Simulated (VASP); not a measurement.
A run of VASP 6.6.1:

Contents of INCAR:

```
ALGO     = Normal         # electronic algorithm
EDIFF    = 1E-7           # SCF threshold, eV
EDIFFG   = -0.01          # ionic threshold
ENCUT    = 600            # plane-wave cutoff, eV
GGA      = PE             # functional
GGA_COMPAT= F            
IBRION   = 2              # ionic algorithm
ISIF     = 4              # what is computed and relaxed
ISMEAR   = 0              # smearing method
LASPH    = T              # aspherical terms in the spheres
LCHARG   = F              # write CHGCAR
LREAL    = F              # projectors in reciprocal space
LWAVE    = F              # write WAVECAR
NELM     = 120            # most SCF steps
NELMIN   = 4            
NSW      = 50             # ionic steps
PREC     = Accurate       # precision mode
SIGMA    = 0.1            # smearing width, eV
```

The input KPOINTS:

```
k-points
0
Gamma
  21 21 12
```

The input POSCAR:

```
Be
1.0
    2.1921962368      0.0000000000      0.0000000000
   -1.0960981184      1.8984976312      0.0000000000
    0.0000000000      0.0000000000      3.4645724027
Be
2
Direct
    0.3333333333      0.6666666667      0.2500000000
    0.6666666667      0.3333333333      0.7500000000
```

Potentials or basis: VASP PAW PBE potentials, release 64 (Be).

Run with:

```sh
$ cat potpaw_PBE.64/Be/POTCAR > POTCAR
$ mpirun -np 1 vasp_std > vasp.out
```

Hardware: 1 thread of Intel(R) Xeon(R) Processor (Emerald Rapids), on a shared host.

Task: Estimate the wall time of this run.

Result: Wall time 30 s on 1 thread of Intel(R) Xeon(R) Processor (Emerald Rapids) (shared host), peak memory 0.14 GiB. Counts: scf iterations 14, k points 336, ion steps 2.
